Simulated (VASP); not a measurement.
Here is a VASP 6.6.1 calculation.

File INCAR:

```
PREC = Accurate
ENCUT = 520
EDIFF = 1E-6
ISMEAR = 0
SIGMA = 0.15
LREAL = F
LASPH = T
NELM = 100
ALGO = Normal
ISIF = 2
LWAVE = F
LCHARG = F
GGA = CA
NBANDS = 66
```

The input KPOINTS:

```
Automatic mesh
0
Gamma
  9 9 9
```

File POSCAR:

```
Ge
1.0
    5.0265000000      2.9020511281      1.7966666667
   -5.0265000000      2.9020511281      1.7966666667
    0.0000000000     -5.8041022562      1.7966666667
Ge
8
Direct
    0.7160372198      0.7160372198      0.7160372198
    0.2839627802      0.2839627802      0.2839627802
    0.0289443365      0.7253625346      0.5322921793
    0.5322921793      0.0289443365      0.7253625346
    0.7253625346      0.5322921793      0.0289443365
    0.9710556635      0.2746374654      0.4677078207
    0.4677078207      0.9710556635      0.2746374654
    0.2746374654      0.4677078207      0.9710556635
```

Potentials or basis: VASP PAW LDA potentials, release 64 (Ge_d).

The run is started by

```bash
$ cat potpaw_LDA.64/Ge_d/POTCAR > POTCAR
$ mpirun -np 1 vasp_std > vasp.out
```

Predict the largest force.

1.429 eV/Å.

Estimate the band gap on the k mesh.

zero (bands 56 and 57 overlap by 0.43 eV).

What does it give for the pressure?

2.5 GPa.

Stress tensor (GPa, compression positive):
```
-2.62  0.00  0.00
 0.00 -2.62  0.00
 0.00  0.00 12.82
```

Caveat: the stress differs along the axes, from -3 to 13 GPa; semilocal functionals underestimate gaps, and a narrow one can read as zero; forces of over 1 eV/Å act on the atoms, so gaps and moduli don't describe the material at rest.

Cost: the LDA single point behind this (8 atoms in its input) took 13 min of wall time on one MPI rank of Intel Xeon 6975P-C (Granite Rapids). The host was shared with other jobs.
